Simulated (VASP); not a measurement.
# Cr (P6_3/mmc) in VASP: further runs

Runs on Cr. Level: revPBE. Tasks: single point.

Program: VASP 6.6.1. These are calculated values, not measurements. Logs are shortened: lines on timing, memory, paths and dates and some standing lists are left out, and cuts for length are marked.

### Step 1. The cell of the first run

It takes space group P6_3/mmc (No. 194, hexagonal). Conventional cell: a = 2.510 Å, b = 2.510 Å, c = 8.862 Å, α = 90.00°, β = 90.00°, γ = 120.00°. Within 3.3 Å of Cr (site symmetry -3m) lie 12 Cr at 2.51 to 2.65 Å. Within 3.3 Å of Cr (site symmetry -6m2) lie 12 Cr at 2.51 to 2.65 Å.

This isn't the form of Cr at room conditions, which is bcc.

### Step 2. Single point, revPBE, collinear spin, antiferromagnetic start

Input file INCAR:

```
SYSTEM = Cr
ALGO = Normal
EDIFF = 1E-6
ENCUT = 520
GGA = RE
ISIF = 2
ISMEAR = -1
ISPIN = 2
LASPH = .TRUE.
LCHARG = .FALSE.
LMAXMIX = 4
LORBIT = 11
LREAL = .FALSE.
LWAVE = .FALSE.
MAGMOM = 1.5 1.5 -1.5 -1.5
NBANDS = 36
NELM = 150
PREC = Accurate
SIGMA = 0.05
```

Input file KPOINTS:

```
k-points
0
G
  14 14 4
  0 0 0
```

Input file POSCAR:

```
Cr
1.0
    2.5095437463      0.0000000000      0.0000000000
   -1.2547718732      2.1733286362      0.0000000000
    0.0000000000      0.0000000000      8.8618014656
Cr
4
Direct
    1.0000000000      1.0000000000      0.0000000000
    1.0000000000      1.0000000000      0.5000000000
    0.3333333333      0.6666666667      0.2500000000
    0.6666666667      0.3333333333      0.7500000000
```

Potentials or basis: VASP PAW PBE potentials, release 64 (Cr_pv).

Command:

```
> cat potpaw_PBE.64/Cr_pv/POTCAR > POTCAR
> mpirun -np 1 vasp_std > vasp.out
```

OUTCAR:

```text
SYSTEM = Cr
   EDIFF = 1E-6
   ENCUT = 520
   GGA = RE
   ISIF = 2
   ISMEAR = -1
   ISPIN = 2
   LASPH = .TRUE.
   LORBIT = 11
   LREAL = .FALSE.
   NELM = 150
   PREC = Accurate

 ion  position               nearest neighbor table
   1  0.000  0.000  0.000-   3 2.65   4 2.65   4 2.65   3 2.65   4 2.65   3 2.65
   2  0.000  0.000  0.500-   3 2.65   4 2.65   4 2.65   3 2.65   4 2.65   3 2.65
   3  0.333  0.667  0.250-   1 2.65   2 2.65   1 2.65   2 2.65   1 2.65   2 2.65
   4  0.667  0.333  0.750-   1 2.65   2 2.65   1 2.65   2 2.65   1 2.65   2 2.65

  LATTYP: Found a hexagonal cell.
 ALAT       =     2.5095437463
 C/A-ratio  =     3.5312400825

  Lattice vectors:

 A1 = (   2.5095437463,   0.0000000000,   0.0000000000)
 A2 = (  -1.2547718732,   2.1733286362,   0.0000000000)
 A3 = (   0.0000000000,   0.0000000000,   8.8618014656)

Analysis of symmetry for initial positions (statically):
=====================================================================
 Subroutine PRICEL returns:
 Original cell was already a primitive cell.

 Routine SETGRP: Setting up the symmetry group for a
 hexagonal supercell.

 Subroutine GETGRP returns: Found 24 space group operations
 (whereof 12 operations were pure point group operations)
 out of a pool of 24 trial point group operations.

The static configuration has the point symmetry D_3d.
 The point group associated with its full space group is D_6h.

Analysis of symmetry for dynamics (positions and initial velocities):
=====================================================================
 Subroutine PRICEL returns:
 Original cell was already a primitive cell.

 Routine SETGRP: Setting up the symmetry group for a
 hexagonal supercell.

 Subroutine GETGRP returns: Found 24 space group operations
 (whereof 12 operations were pure point group operations)
 out of a pool of 24 trial point group operations.

The dynamic configuration has the point symmetry D_3d.
 The point group associated with its full space group is D_6h.

Analysis of structural, dynamic, and magnetic symmetry:
=====================================================================
 Subroutine PRICEL returns:
 Original cell was already a primitive cell.

 Routine SETGRP: Setting up the symmetry group for a
 hexagonal supercell.

 Subroutine GETGRP returns: Found 24 space group operations
 (whereof 12 operations were pure point group operations)
 out of a pool of 24 trial point group operations.

[... 130 lines left out ...]
   GGA     = RE    functional components
   LHFCALC =     F    Hartree Fock is set to
   AEXX    =    0.0000 exact exchange contribution
   IVDW    =     0    specifies the selected vdW correction
   LEPSILON=     F    determine dielectric tensor
   LRPA    =     F    only Hartree local field effects (RPA)
 spin polarized calculation
  energy-cutoff  :      520.00
  volume of cell :       48.33
 maximum number of plane-waves:      1323
 NGX is ok and might be reduce to    20

 number of electron      47.9999984 magnetization       0.0002967

 Free energy of the ion-electron system (eV)
  ---------------------------------------------------
  ext. energy  EPLUGINS =         0.00000000
  ---------------------------------------------------
  free energy    TOTEN  =       -34.88675038 eV

  energy without entropy =      -34.83567779  energy(sigma->0) =      -34.86121409

 E-fermi :  10.2632     XC(G=0): -13.3089

 val. band max:       10.2630564479   @ k =   0.0714   0.0000   0.2500
 cond. band min:      10.2682398626   @ k =   0.2857   0.0714   0.2500
 fundamental gap:      0.0051834147
 Fermi energy:        10.2632118551

 spin component 1

 k-point     1 :       0.0000    0.0000    0.0000
  band No.  band energies     occupation
      1     -33.0383      1.00000
      2     -32.7240      1.00000
      3     -32.7105      1.00000
      4     -32.3857      1.00000
      5     -32.2632      1.00000
      6     -32.2632      1.00000
[... 925 lines left out ...]
     35      17.7099      0.00000
     36      17.7705      0.00000

 [... further k-points ...]

 spin component 2

 k-point     1 :       0.0000    0.0000    0.0000
  band No.  band energies     occupation
      1     -33.0382      1.00000
      2     -32.7239      1.00000
      3     -32.7105      1.00000
      4     -32.3856      1.00000
      5     -32.2631      1.00000
      6     -32.2631      1.00000
[... 925 lines left out ...]
     35      17.7095      0.00000
     36      17.8797      0.00000

 [... further k-points ...]

------------------------ aborting loop because EDIFF is reached ----------------------------------------

  FORCE on cell =-STRESS in cart. coord.  units (eV):
  Direction    XX          YY          ZZ          XY          YZ          ZX
  --------------------------------------------------------------------------------------
  -------------------------------------------------------------------------------------
  Total       -0.1295384     -0.1295384     -0.0979882      0.0000000      0.0000000     -0.0000000
  in kB       -4.2940473     -4.2940473     -3.2481947      0.0000000      0.0000000     -0.0000000
  external PRESSURE =      -3.9454298 kB  Pullay stress =       0.0000000 kB

 VOLUME and BASIS-vectors are now :
 -----------------------------------------------------------------------------
  energy-cutoff  :      520.00
  volume of cell :       48.33
      direct lattice vectors                 reciprocal lattice vectors
     2.509543746  0.000000000  0.000000000     0.398478808  0.230061847  0.000000000
    -1.254771873  2.173328636  0.000000000     0.000000000  0.460123694  0.000000000
     0.000000000  0.000000000  8.861801466     0.000000000  0.000000000  0.112843873

 POSITION                                       TOTAL-FORCE (eV/Angst)
 -----------------------------------------------------------------------------------
      0.00000      0.00000      0.00000         0.000000      0.000000     -0.000000
      0.00000      0.00000      4.43090         0.000000      0.000000     -0.000000
     -0.00000      1.44889      2.21545         0.000000     -0.000000     -0.000000
      1.25477      0.72444      6.64635        -0.000000      0.000000      0.000000
 -----------------------------------------------------------------------------------
    total drift:                                0.000000     -0.000000      0.000000

  FREE ENERGIE OF THE ION-ELECTRON SYSTEM (eV)
  ---------------------------------------------------
  free  energy   TOTEN  =       -34.8867503808 eV

  energy  without entropy=      -34.8356777946  energy(sigma->0) =      -34.86121409

 total charge

# of ion       s       p       d       tot
------------------------------------------
    1        0.447   6.364   4.185  10.996
    2        0.447   6.364   4.185  10.996
    3        0.447   6.364   4.181  10.992
    4        0.447   6.364   4.181  10.992
--------------------------------------------------
tot          1.789  25.455  16.731  43.975

 magnetization (x)

# of ion       s       p       d       tot
------------------------------------------
    1       -0.000  -0.000   0.000   0.000
    2       -0.000  -0.000   0.000   0.000
    3       -0.000   0.000   0.000   0.000
    4       -0.000   0.000   0.000   0.000
--------------------------------------------------
tot         -0.000   0.000   0.000   0.000
```

OSZICAR:

```text
N       E                     dE             d eps       ncg     rms          rms(c)
DAV:   1     0.603181188324E+03    0.60318E+03   -0.25998E+04 10376   0.165E+03
DAV:   2    -0.916762563082E+01   -0.61235E+03   -0.58670E+03 10448   0.508E+02
DAV:   3    -0.394793481513E+02   -0.30312E+02   -0.28325E+02 11020   0.133E+02
[... 11 lines left out ...]
DAV:  15    -0.348867425333E+02   -0.91149E-05   -0.71641E-06 11980   0.217E-02    0.186E-02
DAV:  16    -0.348867464633E+02   -0.39300E-05   -0.13797E-05 10900   0.455E-02    0.113E-02
DAV:  17    -0.348867483456E+02   -0.18823E-05   -0.15353E-06  6752   0.107E-02    0.542E-03
DAV:  18    -0.348867503157E+02   -0.19701E-05   -0.31150E-07  5732   0.687E-03    0.142E-03
DAV:  19    -0.348867503808E+02   -0.65067E-07   -0.80201E-08  5708   0.227E-03
   1 F= -.34886750E+02 E0= -.34861214E+02  d E =-.510726E-01  mag=     0.0001
```

stdout:

```text
POSCAR found type information on POSCAR Cr
 POSCAR found :  1 types and       4 ions
 scaLAPACK will be used
 -----------------------------------------------------------------------------
|                                                                             |
|                                                                             |
|     You enforced a specific xc type in the INCAR file but a different       |
|     I HOPE YOU KNOW WHAT YOU ARE DOING!                                     |
|                                                                             |
 -----------------------------------------------------------------------------

 LDA part: xc-table for (Slater+PW92), standard interpolation
 POSCAR, INCAR and KPOINTS ok, starting setup
 FFT: planning ... GRIDC
 FFT: planning ... GRID_SOFT
 FFT: planning ... GRID
 WAVECAR not read
 entering main loop
```

It took 5.3 min on 1 thread of Intel Xeon 8481C, shared host; peak memory 0.3 GiB.

What came out:

| Item | Value |
| --- | --- |
| Free energy | -34.8868 eV |
| Pressure | -0.4 GPa |
| Band gap on the k mesh | zero (filled and empty bands overlap) |
| Net moment | 0.00 μB per cell |
| Valence electrons inside the program's atomic spheres | Cr 11.00, 10.99 (each value once) |

Caveat: the moments typed at the start vanished in this run; the PAW data sets were made with another functional, which shifts forces and pressure a little.

### Step 3. Single point, revPBE, collinear spin, antiferromagnetic start (10.63 Å³/atom)

This run uses another cell than the first one, of 10.63 Å³/atom.

Input file INCAR:

```
PREC     = Accurate       # precision mode
ENCUT    = 520            # plane-wave cutoff, eV
EDIFF    = 1E-6           # SCF threshold, eV
ISMEAR   = -1             # smearing method
SIGMA    = 0.05           # smearing width, eV
LREAL    = F              # projectors in reciprocal space
LASPH    = T              # aspherical terms in the spheres
NELM     = 150            # most SCF steps
ALGO     = Normal         # electronic algorithm
ISIF     = 2              # what is computed and relaxed
LWAVE    = F              # write WAVECAR
LCHARG   = T              # write CHGCAR
ISPIN    = 2              # spin polarisation
MAGMOM   = 1.5 1.5 -1.5 -1.5 # initial moments
LORBIT   = 11             # projections on sites
LMAXMIX  = 4              # l up to which the mixer works
GGA      = RE             # functional
LELF     = T              # ELF
LVHAR    = T            
NBANDS   = 36             # bands
```

Input file KPOINTS:

```
Automatic mesh
0
Gamma
  16 16 4
```

Input file POSCAR:

```
Cr
1.0
    2.4048555477      0.0000000000      0.0000000000
   -1.2024277738      2.0826659967      0.0000000000
    0.0000000000      0.0000000000      8.4921223023
Cr
4
Direct
    1.0000000000      1.0000000000      0.0000000000
    1.0000000000      1.0000000000      0.5000000000
    0.3333333333      0.6666666667      0.2500000000
    0.6666666667      0.3333333333      0.7500000000
```

Potentials or basis: VASP PAW PBE potentials, release 64 (Cr_pv).

Command:

```
> cat potpaw_PBE.64/Cr_pv/POTCAR > POTCAR
> mpirun -np 1 vasp_std > vasp.out
```

Wall time 4.1 min (1 thread of Intel Xeon 8481C, shared host); peak memory 0.3 GiB.

The run converged. Its results:

* Free energy: -34.2810 eV
* Pressure: 37.3 GPa
* Band gap on the k mesh: zero (filled and empty bands overlap)
* Net moment: 0.00 μB per cell
* Valence electrons inside the program's atomic spheres: Cr 11.29

Stress tensor (GPa, compression positive):
```
38.74  0.00  0.00
 0.00 38.74  0.00
 0.00  0.00 34.35
```

Levels at points of the mesh, in eV from the Fermi level:
Spin up:
```csv
k point,band 22,band 23,band 24,band 25,band 26,band 27
"(0.00, 0.00, 0.00)",-0.45,-0.45,-0.26,-0.26,-0.13,-0.13
"(0.50, 0.00, 0.00)",-0.32,-0.29,1.04,1.04,2.11,2.67
"(0.00, 0.00, 0.50)",-0.47,-0.47,-0.47,-0.25,-0.25,-0.25
"(0.50, 0.00, 0.50)",0.08,0.23,0.23,0.81,0.81,2.17
```
Spin down:
| k point | band 21 | band 22 | band 23 | band 24 | band 25 | band 26 | band 27 | band 28 |
| --- | --- | --- | --- | --- | --- | --- | --- | --- |
| (0.00, 0.00, 0.00) | -0.55 | -0.45 | -0.45 | -0.26 | -0.26 | -0.13 | -0.13 | 0.05 |
| (0.50, 0.00, 0.00) | -0.75 | -0.32 | -0.29 | 1.04 | 1.04 | 2.11 | 2.67 | 2.70 |
| (0.00, 0.00, 0.50) | -0.47 | -0.47 | -0.47 | -0.47 | -0.25 | -0.25 | -0.25 | -0.25 |
| (0.50, 0.00, 0.50) | 0.08 | 0.08 | 0.23 | 0.23 | 0.81 | 0.81 | 2.17 | 2.17 |

Caveat: the cell stands under pressure; the moments typed at the start vanished in this run; the PAW data sets were made with another functional, which shifts forces and pressure a little.
